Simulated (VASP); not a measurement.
Wanted: the native input for a VASP 6.6.1 run.

```yaml
Task: single point
Functional: PBE
Dispersion: D3(BJ)
Potentials_or_basis: VASP PAW PBE potentials, release 64 (Pt, S, Se)
Cutoff: 400 eV
k_mesh: 15 × 15 × 1
Occupations: gaussian, width 0.1 eV
Spin: no spin polarisation
Dipole_correction: yes
Further_INCAR_settings: ALGO = Normal; EDIFF = 1e-06; NBANDS = 18; NELMDL = -8
```

The structure of PtSeS lies in POSCAR:

```
PtSeS
1.0
    3.4829590915      0.0000000000      0.0000000000
   -1.7414795458      3.0163310536      0.0000000000
    0.0000000000      0.0000000000     32.0000000000
Pt S Se
1 1 1
Direct
    0.0000000000      0.0000000000      0.5031720142
    0.3333333333      0.6666666667      0.5444964207
    0.3333333333      0.6666666667      0.4523315652
```

One way to write it, as run:

INCAR

```
ALGO = Normal ; DIPOL = 0.5 0.5 0.500
EDIFF = 1E-6 ; ENCUT = 400
GGA = PE ; GGA_COMPAT = False
IDIPOL = 3 ; ISIF = 2
ISMEAR = 0 ; IVDW = 12
LASPH = True ; LCHARG = False
LDIPOL = True ; LREAL = False
LWAVE = False ; NBANDS = 18
NELM = 120 ; NELMDL = -8
PREC = Accurate ; SIGMA = 0.1
```

KPOINTS

```
k-points
0
Gamma
  15 15 1
```

Potentials or basis: VASP PAW PBE potentials, release 64 (Pt, S, Se).

Launch:

```sh
$ cat potpaw_PBE.64/Pt/POTCAR potpaw_PBE.64/S/POTCAR potpaw_PBE.64/Se/POTCAR > POTCAR
$ mpirun -np 1 vasp_std > vasp.out
```

It gave:

```json
{"Largest force": "0.031 eV/Å", "Band gap on the k mesh": "zero (bands 11 and 12 overlap by 0.66 eV)", "Dispersion energy per atom": "-0.299 eV"}
```

Caveat: spin-orbit coupling is left out, which moves the levels of the heavy elements.

Wall time 2.8 min on 1 thread of Intel Xeon 8481C (shared host), peak memory 0.41 GiB.
